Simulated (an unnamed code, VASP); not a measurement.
## Two plane-wave programs on HC12

INCAR

```
PREC = Accurate ; ENCUT = 520
EDIFF = 1E-6 ; ISMEAR = 0
SIGMA = 0.05 ; LREAL = Auto
LASPH = True ; NELM = 80
ALGO = Normal ; ISIF = 2
LWAVE = False ; LCHARG = False
LDIPOL = True ; IDIPOL = 3
DIPOL = 0.5 0.5 0.291 ; GGA = PE
NBANDS = 68
```

Contents of KPOINTS:

```
Automatic mesh
0
Gamma
  5 5 1
```

File POSCAR:

```
HC12
1.0
    5.0509324483      0.0000000000      0.0000000000
    0.0000000000      5.0509324483      0.0000000000
    0.0000000000      0.0000000000     22.3754933530
C H
24 2
Direct
    0.0000000000      0.2500000000      0.1787670080
    0.0000000000      0.7500000000      0.1787670080
    0.5000000000      0.2500000000      0.1787670080
    0.5000000000      0.7500000000      0.1787670080
    0.0000000000      0.0000000000      0.2186716990
    0.0000000000      0.5000000000      0.2186716990
    0.5000000000      0.0000000000      0.2186716990
    0.5000000000      0.5000000000      0.2186716990
    0.2500000000      0.0000000000      0.2585763899
    0.2500000000      0.5000000000      0.2585763899
    0.7500000000      0.0000000000      0.2585763899
    0.7500000000      0.5000000000      0.2585763899
    0.2500000000      0.2500000000      0.2976014419
    0.2500000000      0.7500000000      0.2976014419
    0.7500000000      0.2500000000      0.2976014419
    0.7500000000      0.7500000000      0.2976014419
    0.0000000000      0.2500000000      0.3394883053
    0.0000000000      0.7500000000      0.3394883053
    0.5000000000      0.2500000000      0.3394883053
    0.5000000000      0.7500000000      0.3394883053
    0.0000000000      0.0000000000      0.3743154719
    0.0000000000      0.5000000000      0.3743154719
    0.5000000000      0.0000000000      0.3743154719
    0.5000000000      0.5000000000      0.3743154719
    0.8830908934      0.3750000000      0.4516322029
    1.1169091066      0.3750000000      0.4516322029
```

Input for the unnamed code:

```yaml
crystal:
  lattice:
    - [5.0509324483, 0.0, 0.0]
    - [0.0, 5.0509324483, 0.0]
    - [0.0, 0.0, 22.375493353]
  atoms:
    - { symbol: C, position: [0.0, 0.25, 0.178767008] }
    - { symbol: C, position: [0.0, 0.75, 0.178767008] }
    - { symbol: C, position: [0.5, 0.25, 0.178767008] }
    - { symbol: C, position: [0.5, 0.75, 0.178767008] }
    - { symbol: C, position: [0.0, 0.0, 0.218671699] }
    - { symbol: C, position: [0.0, 0.5, 0.218671699] }
    - { symbol: C, position: [0.5, 0.0, 0.218671699] }
    - { symbol: C, position: [0.5, 0.5, 0.218671699] }
    - { symbol: C, position: [0.25, 0.0, 0.2585763899] }
    - { symbol: C, position: [0.25, 0.5, 0.2585763899] }
    - { symbol: C, position: [0.75, 0.0, 0.2585763899] }
    - { symbol: C, position: [0.75, 0.5, 0.2585763899] }
    - { symbol: C, position: [0.25, 0.25, 0.2976014419] }
    - { symbol: C, position: [0.25, 0.75, 0.2976014419] }
    - { symbol: C, position: [0.75, 0.25, 0.2976014419] }
    - { symbol: C, position: [0.75, 0.75, 0.2976014419] }
    - { symbol: C, position: [0.0, 0.25, 0.3394883053] }
    - { symbol: C, position: [0.0, 0.75, 0.3394883053] }
    - { symbol: C, position: [0.5, 0.25, 0.3394883053] }
    - { symbol: C, position: [0.5, 0.75, 0.3394883053] }
    - { symbol: C, position: [0.0, 0.0, 0.3743154719] }
    - { symbol: C, position: [0.0, 0.5, 0.3743154719] }
    - { symbol: C, position: [0.5, 0.0, 0.3743154719] }
    - { symbol: C, position: [0.5, 0.5, 0.3743154719] }
    - { symbol: H, position: [0.8830908934, 0.375, 0.4516322029] }
    - { symbol: H, position: [1.1169091066, 0.375, 0.4516322029] }
basis:
  ecutwfc: 420
kpoints:
  mp_grid: { grid: [5, 5, 1] }
hamiltonian:
  xc: pbe
  pseudopotentials: { kind: paw, paw: { folder: soft_1 } }
scf:
  occupations: { method: gaussian, width: 0.05 }
output:
  forces: true
  eigenvalues: true
efield:
  axis: 3
  dipole_correction: true
  ramp_width: 0.04
```

Alike in both runs: task single point; functional PBE; k mesh 5 × 5 × 1; occupations gaussian, width 0.05 eV; no spin polarisation.

```csv
,VASP,unnamed code
version,VASP 6.6.1,unnamed code
potentials or method,"VASP PAW PBE potentials, release 64 (C, H)","scalar-relativistic, plane waves, PAW"
plane-wave cutoff (eV),520,420
valence electrons in the cell,98,98
```

```csv
,VASP,unnamed code,unnamed code less VASP
gap on the k mesh at the Fermi level (eV),none,none,-
rms of the force components (eV/Å),0.899,0.902,+0.0032
```

Atom by atom the forces differ by 0.013 eV/Å (rms over components). A gap of «none» marks a metal or a gap that the smearing closes.

Time and hardware:

|  | unnamed code | VASP |
| --- | --- | --- |
| wall time | 44 s | not given |
| run on | 2 threads | 1 core |
| processor | Arm Neoverse N1 | Intel Xeon 8259CL |
| launch command | `dft run input.yaml --threads 2 --pin off --max-ram 6144MiB --backend cpu --events-out ev --progress --plain --runs-dir out` | `mpirun -np 1 vasp_std > vasp.out` |

Each run was timed once on a shared host, so it is rough. A time includes anything else that the run computed. The unnamed code was a development build. These times show the scale of the cost.
